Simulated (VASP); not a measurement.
A run of VASP 6.6.1 is set up as follows.

The input INCAR:

```
SYSTEM = WSO
PREC = Accurate
ENCUT = 600
EDIFF = 1E-6
ISMEAR = 0
SIGMA = 0.02
LREAL = .FALSE.
LASPH = .TRUE.
NELM = 100
ALGO = Normal
ISIF = 3
LWAVE = .FALSE.
LCHARG = .FALSE.
GGA = PE
IVDW = 12
IBRION = 2
NSW = 100
EDIFFG = -0.005
```

The input KPOINTS:

```
regular mesh
0
G
  12 12 12
  0 0 0
```

POSCAR

```
WSO
1.0
    1.4905845668      0.8605894009      5.5010751913
   -1.4905845668      0.8605894009      5.5010751913
    0.0000000000     -1.7211788018      5.5010751913
W S O
1 1 1
Direct
   -0.0097989531     -0.0097989531     -0.0097989531
    0.7558890206      0.7558890206      0.7558890206
    0.5852099325      0.5852099325      0.5852099325
```

Potentials or basis: VASP PAW PBE potentials, release 64 (W_sv, S, O).

Run with:

```sh
$ cat potpaw_PBE.64/W_sv/POTCAR potpaw_PBE.64/S/POTCAR potpaw_PBE.64/O/POTCAR > POTCAR
$ mpirun -np 1 vasp_std > vasp.out
```

Estimate the space group after relaxing (to 0.1 Å).

R3m (No. 160).

What does it give for the relaxed volume?

14.15 Å³/atom.

Predict the band gap on the k mesh.

1.26 eV (least direct gap 1.90 eV).

Step by step:
| step | energy change (eV) | largest force (eV/Å) | pressure (GPa) | volume (Å³) |
| --- | --- | --- | --- | --- |
| 1 | 0.0000 | 0.1547 | 0.89 | 42.34 |
| 2 | 0.0024 | 0.2962 | -1.88 | 42.82 |
| 3 | -0.0008 | 0.0185 | -0.08 | 42.50 |
| 4 | -0.0008 | 0.0216 | -0.08 | 42.50 |
| 5 | -0.0008 | 0.0452 | 0.14 | 42.47 |
| 6 | -0.0009 | 0.0074 | 0.04 | 42.49 |
| 7 | -0.0009 | 0.0055 | 0.04 | 42.49 |
| 8 | -0.0009 | 0.0073 | -0.04 | 42.50 |
| 9 | -0.0009 | 0.0075 | -0.04 | 42.50 |
| 10 | -0.0009 | 0.0095 | -0.03 | 42.49 |
| 11 | -0.0009 | 0.0085 | -0.03 | 42.49 |
| 12 | -0.0009 | 0.0080 | -0.03 | 42.47 |
| 13 | -0.0009 | 0.0063 | 0.05 | 42.42 |
| 14 | -0.0009 | 0.0060 | 0.15 | 42.43 |
| 15 | -0.0009 | 0.0071 | 0.09 | 42.45 |
| 16 | -0.0009 | 0.0076 | 0.07 | 42.46 |
| 17 | -0.0009 | 0.0079 | 0.05 | 42.47 |
| 18 | -0.0009 | 0.0012 | -0.03 | 42.47 |
| 19 | -0.0009 | 0.0017 | -0.02 | 42.46 |
| 20 | -0.0009 | 0.0031 | -0.06 | 42.46 |
| 21 | -0.0009 | 0.0125 | -0.03 | 42.45 |
| 22 | -0.0009 | 0.0107 | 0.01 | 42.45 |
| 23 | -0.0009 | 0.0068 | 0.03 | 42.45 |
| 24 | -0.0009 | 0.0048 | 0.01 | 42.46 |

Caveat: spin-orbit coupling is left out, which moves the levels of the heavy elements. A k mesh can miss the band edges.

Run time: the PBE+D3(BJ) cell relaxation behind this (3 atoms in its input) needed 23 min on one MPI rank of Intel Xeon 6975P-C (Granite Rapids). The host was shared with other jobs, which can slow a run.
